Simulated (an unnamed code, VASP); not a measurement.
**One calculation of SnSe, two programs**

```
Sn Se
1.0
     4.28533    0.00000    0.00000
     0.00000    4.28533    0.00000
     0.00000    0.00000   10.99069
Sn Se
2 2
Direct
  0.50000 0.00000 0.38019
  0.00000 0.50000 0.63573
  0.50000 0.00000 0.61604
  0.00000 0.50000 0.38396
```

Change from the starting cell: all Sn atoms moved +0.087 Å, as atom 1 towards its neighbour atom 3 (Se) at 2.680 Å.

Alike in both runs: task single point; functional r2SCAN; k mesh 6 × 6 × 4; occupations gaussian, width 0.05 eV; no spin polarisation.

|  | VASP | unnamed code |
| --- | --- | --- |
| version | VASP 6.6.1 | unnamed code |
| potentials or method | VASP PAW PBE potentials, release 64 (Sn_d, Se) | scalar-relativistic, plane waves, PAW |
| plane-wave cutoff (eV) | 520 | 500 |
| valence electrons in the cell | 40 | 60 |

The unnamed code gave:

* gap on the k mesh at the Fermi level (eV): 1.60
* least direct gap on the mesh (eV): 1.60
* rms of the force components (eV/Å): 0.368

Q: What did VASP give for the same quantities?

A: gap on the k mesh at the Fermi level (eV): 1.59; least direct gap on the mesh (eV): 1.59; rms of the force components (eV/Å): 0.370.

VASP's potentials were made for PBE, not for r2SCAN. Atom by atom the forces differ by 0.008 eV/Å (rms over components). The functional is the same, so the differences come from potentials, cutoffs and numerics. VASP's potentials hold 40 valence electrons a cell and the unnamed code's 60, so a difference there can come from the potentials and not from the codes.

How long it took:

- unnamed code: 10 s of wall time on 1 thread of an AMD EPYC 9R45 (Zen 5), started by `dft run input.yaml --threads 1 --pin off --max-ram 2560MiB --backend cpu --events-out ev --progress --plain --runs-dir out`.

Each time is that of a single run on a shared host, so it is rough. A time includes anything else that the run computed. The unnamed code was a development build.
